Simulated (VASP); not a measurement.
# Nb (I4/mmm) in VASP: a series of runs

The runs below take Nb through electric field gradients, with PBEsol.

Program: VASP 6.6.1. These are calculated values, not measurements. Logs are shortened: lines on timing, memory, paths and dates and some standing lists are left out, and cuts for length are marked.

## Step 1: The cell of the first run

The structure is tetragonal, space group I4/mmm (No. 139). Conventional cell: a = 2.991 Å, b = 2.991 Å, c = 4.188 Å, α = 90.00°, β = 90.00°, γ = 90.00°. Nb (site symmetry 4/mmm) has 12 Nb at 2.98 to 2.99 Å within 3.9 Å.

## Step 2: Electric field gradients, PBEsol (zz strain of -1 %)

Contents of INCAR:

```
ALGO = Normal
EDIFF = 1E-8
ENCUT = 400
GGA = PS
GGA_COMPAT = F
ISIF = 2
ISMEAR = -1
LASPH = T
LCHARG = F
LEFG = T
LREAL = F
LWAVE = F
NBANDS = 12
NELM = 120
PREC = Accurate
SIGMA = 0.08
```

Contents of KPOINTS:

```
k-points
0
Gamma
  13 13 13
```

Contents of POSCAR:

```
Nb
1.0
    0.0000000000      2.1150000000      2.0938500000
    2.1150000000      0.0000000000      2.0938500000
    2.1150000000      2.1150000000      0.0000000000
Nb
1
Direct
    0.0000000000      0.0000000000      0.0000000000
```

Potentials or basis: VASP PAW PBE potentials, release 64 (Nb_sv).

Started as:

```bash
$ cat potpaw_PBE.64/Nb_sv/POTCAR > POTCAR
$ mpirun -np 1 vasp_std > vasp.out
```

OUTCAR:

```text
EDIFF = 1E-8
   ENCUT = 400
   GGA = PS
   ISIF = 2
   ISMEAR = -1
   LASPH = T
   LREAL = F
   NELM = 120
   PREC = Accurate

 ion  position               nearest neighbor table
   1  0.000  0.000  0.000-

  LATTYP: Found a body centered tetragonal cell.
 ALAT       =     2.9910616844
 C/A-ratio  =     1.4000714267

  Lattice vectors:

 A1 = (   0.0000000000,  -2.1150000000,  -2.0938500000)
 A2 = (   0.0000000000,   2.1150000000,  -2.0938500000)
 A3 = (   2.1150000000,   0.0000000000,   2.0938500000)

Analysis of symmetry for initial positions (statically):
=====================================================================
 Subroutine PRICEL returns:
 Original cell was already a primitive cell.

 Routine SETGRP: Setting up the symmetry group for a
 body centered tetragonal supercell.

 Subroutine GETGRP returns: Found 16 space group operations
 (whereof 16 operations were pure point group operations)
 out of a pool of 16 trial point group operations.

The static configuration has the point symmetry D_4h.

Analysis of symmetry for dynamics (positions and initial velocities):
=====================================================================
 Subroutine PRICEL returns:
 Original cell was already a primitive cell.

 Routine SETGRP: Setting up the symmetry group for a
 body centered tetragonal supercell.

 Subroutine GETGRP returns: Found 16 space group operations
 (whereof 16 operations were pure point group operations)
 out of a pool of 16 trial point group operations.

The dynamic configuration has the point symmetry D_4h.

 Subroutine INISYM returns: Found 16 space group operations
 (whereof 16 operations are pure point group operations),
 and found     1 'primitive' translations

----------------------------------------------------------------------------------------

                                     Primitive cell

  volume of cell :      18.7325

  direct lattice vectors                    reciprocal lattice vectors
     0.000000000  2.115000000  2.093850000    -0.236406619  0.236406619  0.238794565
     2.115000000  0.000000000  2.093850000     0.236406619 -0.236406619  0.238794565
     2.115000000  2.115000000  0.000000000     0.236406619  0.236406619 -0.238794565

  length of vectors
     2.976143952  2.976143952  2.991061684     0.410851584  0.410851584  0.410851584

  position of ions in fractional coordinates (direct lattice)
     0.000000000  0.000000000  0.000000000

  ion indices of the primitive-cell ions
   primitive index   ion index
                 1           1

----------------------------------------------------------------------------------------

 KPOINTS: k-points

Automatic generation of k-mesh.
 Grid dimensions read from file:
 generate k-points for:   13   13   13

 Generating k-lattice:

  Cartesian coordinates                     Fractional coordinates (reciprocal lattice)
    -0.018185125  0.018185125  0.018368813     0.076923077  0.000000000  0.000000000
     0.018185125 -0.018185125  0.018368813     0.000000000  0.076923077  0.000000000
     0.018185125  0.018185125 -0.018368813     0.000000000  0.000000000  0.076923077

  Length of vectors
     0.031603968  0.031603968  0.031603968

  Shift w.r.t. Gamma in fractional coordinates (k-lattice)
     0.000000000  0.000000000  0.000000000

 Subroutine IBZKPT returns following result:
 ===========================================

 Found    196 irreducible k-points:

 Following reciprocal coordinates:
            Coordinates               Weight
  0.000000  0.000000  0.000000      1.000000
  0.076923 -0.000000  0.000000      8.000000
  0.153846  0.000000  0.000000      8.000000
  0.230769 -0.000000  0.000000      8.000000
  0.307692  0.000000  0.000000      8.000000
  0.384615 -0.000000  0.000000      8.000000
[... 16 lines left out ...]
  0.384615  0.153846  0.000000      8.000000
  0.461538  0.153846  0.000000      8.000000
 [... further k-points ...]
   k-points           NKPTS =    196   k-points in BZ     NKDIM =    196   number of bands    NBANDS=     12
   number of dos      NEDOS =    301   number of ions     NIONS =      1
   total plane-waves  NPLWV =   8000
   dimension x,y,z NGX =    20 NGY =   20 NGZ =   20
   dimension x,y,z NGXF=    40 NGYF=   40 NGZF=   40
   ions per type =               1
   NGX,Y,Z   is equivalent  to a cutoff of  11.17, 11.17, 11.12 a.u.
   NGXF,Y,Z  is equivalent  to a cutoff of  22.34, 22.34, 22.23 a.u.
 SYSTEM =  unknown system
   PREC   = accura    normal or accurate (medium, high low for compatibility)
   ISTART =      0    job   : 0-new  1-cont  2-samecut
   ICHARG =      2    charge: 1-file 2-atom 10-const
   ISPIN  =      1    spin polarized calculation?
   LNONCOLLINEAR =      F non collinear calculations
   LSORBIT =      F    spin-orbit coupling
   LASPH  =      T    aspherical Exc in radial PAW
   ENCUT  =  400.0 eV  29.40 Ry    5.42 a.u.   4.85  4.85  4.88*2*pi/ulx,y,z
   NELM   =    120;   NELMIN=  2; NELMDL= -5     # of ELM steps
   EDIFF  = 0.1E-07   stopping-criterion for ELM
   LREAL  =      F    real-space projection
   EDIFFG = 0.1E-06   stopping-criterion for IOM
   NSW    =      0    number of steps for IOM
   IBRION =     -1    ionic relax: 0-MD 1-quasi-New 2-CG
   NFREE  =      0    steps in history (QN), initial steepest desc. (CG)
   ISIF   =      2    stress and relaxation
   ISYM   =      2    0-nonsym 1-usesym 2-fastsym
   POTIM  = 0.5000    time-step for ionic-motion
   TEBEG  =    0.0;   TEEND  =   0.0 temperature during run
   PSTRESS=    0.0 pullay stress
   NELECT =      13.0000    total number of electrons
   NUPDOWN=      -1.0000    fix difference up-down
   EMIN   =  10.00;   EMAX   =-10.00  energy-range for DOS
   EFERMI =   0.00;   METHOD = LEGACY
   ISMEAR =    -1;   SIGMA  =   0.08  broadening in eV -4-tet -1-fermi 0-gaus
   EFERMI_NEDOS =   21; number of points for ismear=-14 and -15
   IALGO  =     38    algorithm
   IMIX   =      4    mixing-type and parameters
     AMIX     =   0.40;   BMIX     =  1.00
     AMIX_MAG =   1.60;   BMIX_MAG =  1.00
  volume/ion in A,a.u.               =      18.73       126.41
  Fermi-wavevector in a.u.,A,eV,Ry     =   1.449408  2.738983 28.582877  2.100782
  Thomas-Fermi vector in A             =   2.567138
   LORBIT       =      0    0 simple, 1 ext, 2 COOP (PROOUT), +10 PAW based schemes
   GGA     = PS    functional components
   LHFCALC =     F    Hartree Fock is set to
   AEXX    =    0.0000 exact exchange contribution
   IVDW    =     0    specifies the selected vdW correction
   LEPSILON=     F    determine dielectric tensor
   LRPA    =     F    only Hartree local field effects (RPA)
 non-spin polarized calculation
  energy-cutoff  :      400.00
  volume of cell :       18.73
 maximum number of plane-waves:       348
   NGX =  9   NGY =  9   NGZ =  9

 number of electron      12.9999999 magnetization

 Free energy of the ion-electron system (eV)
  ---------------------------------------------------
  ext. energy  EPLUGINS =         0.00000000
  ---------------------------------------------------
  free energy    TOTEN  =       -10.60518830 eV

  energy without entropy =      -10.57225799  energy(sigma->0) =      -10.58872315

 E-fermi :  10.8450     XC(G=0): -12.4294

 val. band max:       10.8445133434   @ k =   0.3846  -0.0000   0.0769
 cond. band min:      10.8505324792   @ k =  -0.4615   0.2308   0.0000
 fundamental gap:      0.0060191358
 Fermi energy:        10.8449640275

 k-point     1 :       0.0000    0.0000    0.0000
  band No.  band energies     occupation
      1     -43.8247      2.00000
      2     -19.2342      2.00000
      3     -19.2342      2.00000
      4     -19.2337      2.00000
      5       4.6265      2.00000
      6      10.9273      0.52624
      7      10.9273      0.52624
      8      11.0441      0.15322
      9      13.4864      0.00000
     10      13.6412      0.00000
     11      22.6973      0.00000
     12      27.3419      0.00000

 k-point     2 :       0.0769   -0.0000    0.0000
  band No.  band energies     occupation
      1     -43.8137      2.00000
      2     -19.3078      2.00000
      3     -19.2438      2.00000
      4     -19.2425      2.00000
      5       4.8467      2.00000
      6      10.7891      1.33564
      7      11.0273      0.18569
      8      11.1137      0.06717
      9      13.4025      0.00000
     10      13.5484      0.00000
     11      23.1380      0.00000
     12      26.5605      0.00000
[... 316 lines left out ...]
 k-point    24 :       0.4615    0.1538    0.0000
  band No.  band energies     occupation
      1     -43.6219      2.00000
      2     -20.2934      2.00000
      3     -19.5200      2.00000
      4     -19.4628      2.00000
      5       7.6469      2.00000
      6       9.8554      1.99999
      7      10.8700      0.84471
      8      11.5428      0.00033
      9      15.6553      0.00000
     10      16.0344      0.00000
     11      21.6302      0.00000
     12      24.4438      0.00000

 [... further k-points ...]

------------------------ aborting loop because EDIFF is reached ----------------------------------------

  FORCE on cell =-STRESS in cart. coord.  units (eV):
  Direction    XX          YY          ZZ          XY          YZ          ZX
  --------------------------------------------------------------------------------------
  -------------------------------------------------------------------------------------
  Total       -0.5903280     -0.5903280     -0.9133634      0.0000000      0.0000000      0.0000000
  in kB      -50.4902621    -50.4902621    -78.1192210      0.0000000      0.0000000      0.0000000
  external PRESSURE =     -59.6999151 kB  Pullay stress =       0.0000000 kB

 VOLUME and BASIS-vectors are now :
 -----------------------------------------------------------------------------
  energy-cutoff  :      400.00
  volume of cell :       18.73
      direct lattice vectors                 reciprocal lattice vectors
     0.000000000  2.115000000  2.093850000    -0.236406619  0.236406619  0.238794565
     2.115000000  0.000000000  2.093850000     0.236406619 -0.236406619  0.238794565
     2.115000000  2.115000000  0.000000000     0.236406619  0.236406619 -0.238794565

 POSITION                                       TOTAL-FORCE (eV/Angst)
 -----------------------------------------------------------------------------------
      0.00000      0.00000      0.00000         0.000000     -0.000000      0.000000
 -----------------------------------------------------------------------------------
    total drift:                                0.000000     -0.000000     -0.000000

  FREE ENERGIE OF THE ION-ELECTRON SYSTEM (eV)
  ---------------------------------------------------
  free  energy   TOTEN  =       -10.6051882994 eV

  energy  without entropy=      -10.5722579917  energy(sigma->0) =      -10.58872315

 Electric field gradients (V/A^2)
---------------------------------------------------------------------
 ion       V_xx      V_yy      V_zz      V_xy      V_xz      V_yz
---------------------------------------------------------------------
   1      -3.195    -3.195     6.389     0.000     0.000     0.000
---------------------------------------------------------------------

 Electric field gradients after diagonalization (V/A^2)
 (convention: |V_zz| > |V_xx| > |V_yy|)
----------------------------------------------------------------------
 ion       V_xx      V_yy      V_zz     asymmetry (V_yy - V_xx)/ V_zz
----------------------------------------------------------------------
   1      -3.195    -3.195     6.389       0.000
----------------------------------------------------------------------

           NMR quadrupolar parameters

 Cq : quadrupolar parameter    Cq=e*Q*V_zz/h
 eta: asymmetry parameters     (V_yy - V_xx)/ V_zz
 Q  : nuclear electric quadrupole moment in mb (millibarn)
----------------------------------------------------------------------
 ion       Cq(MHz)       eta       Q (mb)
----------------------------------------------------------------------
   1       0.015       0.000       1.000
----------------------------------------------------------------------
```

It took 26 s on 1 thread of Intel Xeon 8481C, shared host; peak memory 0.14 GiB.

Results:

* Free energy: -10.6052 eV
* Pressure: -6.0 GPa
* Band gap on the k mesh: zero (an odd number of electrons rules out a gap without spin polarisation)
* Largest electric field gradient by atom: Nb +6.4 V/Å²

Electric field gradients, principal values (V/Å²):
| atom | least | middle | greatest (by size) |
| --- | --- | --- | --- |
| 1 Nb | -3.195 | -3.195 | 6.389 |

Caveat: the cell differs from its parent crystal (zz strain of -1 %); the cell stands under tension; without QUAD_EFG the Cq values of the log hold for a quadrupole moment of 1 mb, not for the nuclei; the PAW data sets were made with another functional, which shifts forces and pressure a little.

(Part 1 of 2 ends here.)
